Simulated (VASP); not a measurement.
# SiF in VASP: single point with PBE+D3(BJ)

Aim: the single point of SiF with PBE+D3(BJ).

Program: VASP 6.6.1. These are calculated values, not measurements. Logs are shortened: lines on timing, memory, paths and dates and some standing lists are left out, and cuts for length are marked.

**1. The cell of the first run**

The cell holds a molecule in a box, 2 atoms: a = 15.000 Å, b = 15.500 Å, c = 16.000 Å, α = 90.00°, β = 90.00°, γ = 90.00°.

**2. Single point, PBE+D3(BJ), collinear spin**

Contents of INCAR:

```
  PREC = Accurate
  ENCUT = 1010
  EDIFF = 1E-6
  ISMEAR = 0
  SIGMA = 0.005
  LREAL = F
  LASPH = T
  NELM = 200
  ALGO = Normal
  ISIF = 2
  LWAVE = F
  LCHARG = T
  ISPIN = 2
  MAGMOM = 1 0
  LORBIT = 11
  GGA = PE
  IVDW = 12
  LELF = T
  LVHAR = T
  NBANDS = 16
  ISYM = 0
  GGA_COMPAT = F
  NELMDL = -8
```

Contents of KPOINTS:

```
Automatic mesh
0
Gamma
  1 1 1
```

Contents of POSCAR:

```
SiF
1.0
   15.0000000000      0.0000000000      0.0000000000
    0.0000000000     15.5000000000      0.0000000000
    0.0000000000      0.0000000000     16.0000000000
Si F
1 1
Direct
    0.4846731044      0.4990179373      0.4512122599
    0.5153268956      0.5009820627      0.5487877401
```

Potentials or basis: VASP PAW PBE potentials, release 64 (Si, F_h).

Launch:

```console
> cat potpaw_PBE.64/Si/POTCAR potpaw_PBE.64/F_h/POTCAR > POTCAR
> mpirun -np 1 vasp_gam > vasp.out
```

OUTCAR:

```text
PREC = Accurate
   ENCUT = 1010
   EDIFF = 1E-6
   ISMEAR = 0
   LREAL = F
   LASPH = T
   NELM = 200
   ISIF = 2
   ISPIN = 2
   LORBIT = 11
   GGA = PE
   IVDW = 12
   ISYM = 0
   NELMDL = -8
 IVDW          = 12

 ion  position               nearest neighbor table
   1  0.485  0.499  0.451-   2 1.63
   2  0.515  0.501  0.549-   1 1.63

IMPORTANT INFORMATION: All symmetrisations will be switched off!
NOSYMM: (Re-)initialisation of all symmetry stuff for point group C_1.

----------------------------------------------------------------------------------------

                                     Primitive cell

  volume of cell :    3720.0000

  direct lattice vectors                    reciprocal lattice vectors
    15.000000000  0.000000000  0.000000000     0.066666667  0.000000000  0.000000000
     0.000000000 15.500000000  0.000000000     0.000000000  0.064516129  0.000000000
     0.000000000  0.000000000 16.000000000     0.000000000  0.000000000  0.062500000

  length of vectors
    15.000000000 15.500000000 16.000000000     0.066666667  0.064516129  0.062500000

  position of ions in fractional coordinates (direct lattice)
     0.484673104  0.499017937  0.451212260
     0.515326896  0.500982063  0.548787740

  ion indices of the primitive-cell ions
   primitive index   ion index
                 1           1
                 2           2

----------------------------------------------------------------------------------------

 KPOINTS: Automatic mesh

Automatic generation of k-mesh.
 Grid dimensions read from file:
 generate k-points for:    1    1    1

 Generating k-lattice:

  Cartesian coordinates                     Fractional coordinates (reciprocal lattice)
     0.066666667  0.000000000  0.000000000     1.000000000  0.000000000  0.000000000
     0.000000000  0.064516129  0.000000000     0.000000000  1.000000000  0.000000000
     0.000000000  0.000000000  0.062500000     0.000000000  0.000000000  1.000000000

  Length of vectors
     0.066666667  0.064516129  0.062500000

  Shift w.r.t. Gamma in fractional coordinates (k-lattice)
     0.000000000  0.000000000  0.000000000

 Subroutine IBZKPT returns following result:
 ===========================================

 Found      1 irreducible k-points:

 Following reciprocal coordinates:
            Coordinates               Weight
  0.000000  0.000000  0.000000      1.000000
   k-points           NKPTS =      1   k-points in BZ     NKDIM =      1   number of bands    NBANDS=     16
   number of dos      NEDOS =    301   number of ions     NIONS =      2
   total plane-waves  NPLWV = ******
   dimension x,y,z NGX =   160 NGY =  162 NGZ =  168
   dimension x,y,z NGXF=   320 NGYF=  324 NGZF=  336
   ions per type =               1   1
   NGX,Y,Z   is equivalent  to a cutoff of  17.73, 17.38, 17.46 a.u.
   NGXF,Y,Z  is equivalent  to a cutoff of  35.47, 34.75, 34.91 a.u.
 SYSTEM =  unknown system
   PREC   = accura    normal or accurate (medium, high low for compatibility)
   ISTART =      0    job   : 0-new  1-cont  2-samecut
   ICHARG =      2    charge: 1-file 2-atom 10-const
   ISPIN  =      2    spin polarized calculation?
   LNONCOLLINEAR =      F non collinear calculations
   LSORBIT =      F    spin-orbit coupling
   LASPH  =      T    aspherical Exc in radial PAW
   ENCUT  = 1010.0 eV  74.23 Ry    8.62 a.u.  38.87 40.17 41.46*2*pi/ulx,y,z
   NELM   =    200;   NELMIN=  2; NELMDL= -8     # of ELM steps
   EDIFF  = 0.1E-05   stopping-criterion for ELM
   LREAL  =      F    real-space projection
   EDIFFG = 0.1E-04   stopping-criterion for IOM
   NSW    =      0    number of steps for IOM
   IBRION =     -1    ionic relax: 0-MD 1-quasi-New 2-CG
   NFREE  =      0    steps in history (QN), initial steepest desc. (CG)
   ISIF   =      2    stress and relaxation
   ISYM   =      0    0-nonsym 1-usesym 2-fastsym
   POTIM  = 0.5000    time-step for ionic-motion
   TEBEG  =    0.0;   TEEND  =   0.0 temperature during run
   PSTRESS=    0.0 pullay stress
   NELECT =      11.0000    total number of electrons
   NUPDOWN=      -1.0000    fix difference up-down
   EMIN   =  10.00;   EMAX   =-10.00  energy-range for DOS
   EFERMI =   0.00;   METHOD = LEGACY
   ISMEAR =     0;   SIGMA  =   0.01  broadening in eV -4-tet -1-fermi 0-gaus
   EFERMI_NEDOS =   21; number of points for ismear=-14 and -15
   IALGO  =     38    algorithm
   IMIX   =      4    mixing-type and parameters
     AMIX     =   0.40;   BMIX     =  1.00
     AMIX_MAG =   1.60;   BMIX_MAG =  1.00
  volume/ion in A,a.u.               =    1860.00     12551.90
  Fermi-wavevector in a.u.,A,eV,Ry     =   0.234977  0.444042  0.751233  0.055214
  Thomas-Fermi vector in A             =   1.033633
   LORBIT       =     11    0 simple, 1 ext, 2 COOP (PROOUT), +10 PAW based schemes
   GGA     = PE    functional components
   LHFCALC =     F    Hartree Fock is set to
   AEXX    =    0.0000 exact exchange contribution
   IVDW    =    12    specifies the selected vdW correction
   LEPSILON=     F    determine dielectric tensor
   LRPA    =     F    only Hartree local field effects (RPA)
 spin polarized calculation
 Gauss-broadening in eV      SIGMA  =   0.01
  energy-cutoff  :     1010.00
  volume of cell :     3720.00
 maximum number of plane-waves:    135616
 NGX is ok and might be reduce to   160

 number of electron      11.0000003 magnetization       1.0000000

 Free energy of the ion-electron system (eV)
  ---------------------------------------------------
  ext. energy  EPLUGINS =         0.00000000
  ---------------------------------------------------
  free energy    TOTEN  =        -7.89031627 eV

  energy without entropy =       -7.89031627  energy(sigma->0) =       -7.89031627

 E-fermi :  -3.8737     XC(G=0):  -0.2687

 val. band max:       -3.9315970209   @ k =   0.0000   0.0000   0.0000
 cond. band min:      -3.6515840422   @ k =   0.0000   0.0000   0.0000
 fundamental gap:      0.2800129787
 Fermi energy:        -3.8737171203

 spin component 1

 k-point     1 :       0.0000    0.0000    0.0000
  band No.  band energies     occupation
      1     -29.8929      1.00000
      2     -13.1820      1.00000
      3     -10.7620      1.00000
      4     -10.7062      1.00000
      5      -8.8967      1.00000
      6      -3.9316      1.00000
[... 8 lines left out ...]
     15       0.6226      0.00000
     16       0.8422      0.00000
 Fermi energy:        -3.8737171203

 spin component 2

 k-point     1 :       0.0000    0.0000    0.0000
  band No.  band energies     occupation
      1     -29.8053      1.00000
      2     -12.9677      1.00000
      3     -10.7236      1.00000
      4     -10.4482      1.00000
      5      -8.3029      1.00000
      6      -3.3506      0.00000
[... 8 lines left out ...]
     15       0.7048      0.00000
     16       1.1470      0.00000

------------------------ aborting loop because EDIFF is reached ----------------------------------------

 Edisp (eV)   -0.01302

 E8    (eV) :    -0.0047

  FORCE on cell =-STRESS in cart. coord.  units (eV):
  Direction    XX          YY          ZZ          XY          YZ          ZX
  --------------------------------------------------------------------------------------
  -------------------------------------------------------------------------------------
  Total      -0.00624    -0.01494     0.09047     0.00072     0.00207     0.03165
  in kB      -0.00269    -0.00644     0.03897     0.00031     0.00089     0.01363
  external pressure =        0.01 kB  Pullay stress =        0.00 kB

 VOLUME and BASIS-vectors are now :
 -----------------------------------------------------------------------------
  energy-cutoff  :     1010.00
  volume of cell :     3720.00
      direct lattice vectors                 reciprocal lattice vectors
    15.000000000  0.000000000  0.000000000     0.066666667  0.000000000  0.000000000
     0.000000000 15.500000000  0.000000000     0.000000000  0.064516129  0.000000000
     0.000000000  0.000000000 16.000000000     0.000000000  0.000000000  0.062500000

 POSITION                                       TOTAL-FORCE (eV/Angst)
 -----------------------------------------------------------------------------------
      7.27010      7.73478      7.21940        -0.020450     -0.001950     -0.068397
      7.72990      7.76522      8.78060         0.020450      0.001950      0.068397
 -----------------------------------------------------------------------------------
    total drift:                                0.000482      0.001311      0.000666

  FREE ENERGIE OF THE ION-ELECTRON SYSTEM (eV)
  ---------------------------------------------------
  free  energy   TOTEN  =        -7.9033390697 eV

  energy  without entropy=       -7.9033390697  energy(sigma->0) =       -7.90333907

 total charge

# of ion       s       p       d       tot
------------------------------------------
    1        0.917   0.625   0.000   1.542
    2        1.305   3.196   0.000   4.501
--------------------------------------------------
tot          2.221   3.821   0.000   6.042

 magnetization (x)

# of ion       s       p       d       tot
------------------------------------------
    1        0.006   0.266   0.000   0.271
    2        0.001   0.041   0.000   0.042
--------------------------------------------------
tot          0.006   0.307   0.000   0.313
```

It took 41 min on 1 thread of AMD EPYC 7R13 (Zen 3), shared host; peak memory 9.1 GiB.

What came out:

- Free energy: -7.9033 eV
- Largest force: 0.071 eV/Å
- Gap between the frontier levels: 0.28 eV
- Net moment: 1.00 μB per cell
- Site moments: Si +0.27; F +0.04 μB
- Valence electrons inside the program's atomic spheres: Si 1.54; F 4.50
- Dispersion energy per atom: -0.007 eV

Forces on the atoms (eV/Å):
```
Si  -0.020 -0.002 -0.068
F    0.020  0.002  0.068
```

Levels at points of the mesh, in eV from the valence-band top:
Spin up:
| k point | band 4 | band 5 | band 6 | band 7 | band 8 | band 9 |
| --- | --- | --- | --- | --- | --- | --- |
| (0.00, 0.00, 0.00) | -6.77 | -4.97 | 0.00 | 0.28 | 2.84 | 3.63 |
Spin down:
```tsv
k point	band 3	band 4	band 5	band 6	band 7	band 8
(0.00, 0.00, 0.00)	-6.79	-6.52	-4.37	0.58	1.58	3.13
```
